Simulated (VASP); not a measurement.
Write the native input for VASP 6.6.1 that does the following.

```yaml
Task: relaxation of cell and atoms
Functional: PBE
Potentials_or_basis: VASP PAW PBE potentials, release 64 (Ru_pv, Ir)
Cutoff: 600 eV
k_mesh: 18 × 18 × 4
Occupations: gaussian, width 0.1 eV
Spin: no spin polarisation
Dipole_correction: no
Further_INCAR_settings: ALGO = Fast; EDIFF = 1e-06; IBRION = 2; EDIFFG = -0.01; NSW = 100; ISIF = 3
```

The structure of Ir2Ru lies in POSCAR:

```
Ir2Ru
1.0
    2.7420893000      0.0000000000      0.0000000000
   -1.3710447000      2.3747190000      0.0000000000
    0.0000000000      0.0000000000     13.1556345000
Ru Ir
2 4
Direct
    0.0000000000      0.0000000000      0.6651990000
    0.0000000000      0.0000000000      0.3348010000
    0.0000000000      0.0000000000      0.0000000000
    0.3333333000      0.6666667000      0.8290960000
    0.3333333000      0.6666667000      0.1709040000
    0.3333333000      0.6666667000      0.5000000000
```

One way to write it, as run:

INCAR

```
ALGO = Fast
EDIFF = 1E-6
EDIFFG = -0.01
ENCUT = 600
GGA = PE
IBRION = 2
ISIF = 3
ISMEAR = 0
LASPH = T
LCHARG = F
LREAL = F
LWAVE = F
NELM = 100
NSW = 100
PREC = Accurate
SIGMA = 0.1
```

KPOINTS

```
k-points
0
Gamma
  18 18 4
```

Potentials or basis: VASP PAW PBE potentials, release 64 (Ru_pv, Ir).

The run is started by

```sh
$ cat potpaw_PBE.64/Ru_pv/POTCAR potpaw_PBE.64/Ir/POTCAR > POTCAR
$ mpirun -np 1 vasp_std > vasp.out
```

Results of the run:

```
Relaxed volume                        : 14.29 Å³/atom
Relaxed cell                          : a = 2.743 Å, b = 2.743 Å, c = 13.161 Å, α = 90.00°, β = 90.00°, γ = 120.00°
Space group after relaxing (to 0.1 Å) : P-6m2 (No. 187)
Energy gained by relaxing             : 0.0 meV/atom
Ionic steps                           : 8
Pressure after relaxing               : 0.0 GPa
Largest force after relaxing          : 0.007 eV/Å
```

Caveat: the highest band is partly filled, so the run has too few bands.

Run time: 24 min on 1 thread of Intel(R) Xeon(R) 6975P-C (Granite Rapids), with other jobs on the host, peak memory 0.54 GiB.
